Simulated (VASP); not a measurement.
The system is Sb.

```
Sb
1.0
     0.00000    2.42812    2.42812
     2.42812    0.00000    2.42812
     2.42812    2.42812    0.00000
Sb
1
Direct
  0.00000 0.00000 0.00000
```

This isn't the form of Sb at room conditions, which is rhombohedral.

```yaml
Program: VASP 6.6.1
Task: relaxation of cell and atoms
Functional: PBEsol
Potentials_or_basis: VASP PAW PBE potentials, release 64 (Sb)
Cutoff: 500 eV
k_mesh: 6 × 6 × 6
Occupations: fermi-dirac, width 0.1 eV
Spin: non-collinear spin, zero start, spin-orbit coupling
Starting_moments: "[[0.0, 0.0, 0.0]] μB"
```

At the start: pressure -4.7 GPa; volume 28.63 Å³/atom.

**Question.** How do energy, volume and symmetry change on relaxing?

**Answer.** Over 3 steps the energy falls by 37.5 meV/atom and the volume is 26.27 Å³/atom (-8.2 %); space group Fm-3m (No. 225, to 0.1 Å) before and after; moment 0.00 μB per cell.

Step by step:
| step | energy change (eV) | largest force (eV/Å) | pressure (GPa) | volume (Å³) |
| --- | --- | --- | --- | --- |
| 1 | 0.0000 | 0.0000 | -4.72 | 28.63 |
| 2 | -0.0292 | 0.0000 | 2.74 | 25.28 |
| 3 | -0.0375 | 0.0000 | 0.01 | 26.27 |

Final structure:
```cif
data_structure
_symmetry_space_group_name_H-M 'P 1'
_symmetry_Int_Tables_number 1
_cell_length_a 3.3368
_cell_length_b 3.3368
_cell_length_c 3.3368
_cell_angle_alpha 60.000
_cell_angle_beta 60.000
_cell_angle_gamma 60.000
_cell_volume 26.27
loop_
_atom_site_label
_atom_site_type_symbol
_atom_site_fract_x
_atom_site_fract_y
_atom_site_fract_z
_atom_site_occupancy
Sb1 Sb 0.00000 0.00000 0.00000 1
```

Caveat: the k points lie up to 0.38 Å⁻¹ apart in the final cell; the PAW data sets were made with another functional, which shifts forces and pressure a little.

Run time: the PBEsol cell relaxation with spin-orbit coupling behind this took 70 s (wall time) on one MPI rank of Intel Xeon 8481C. Command: `mpirun -np 1 vasp_ncl > vasp.out`. The host was shared, so the time is rough.
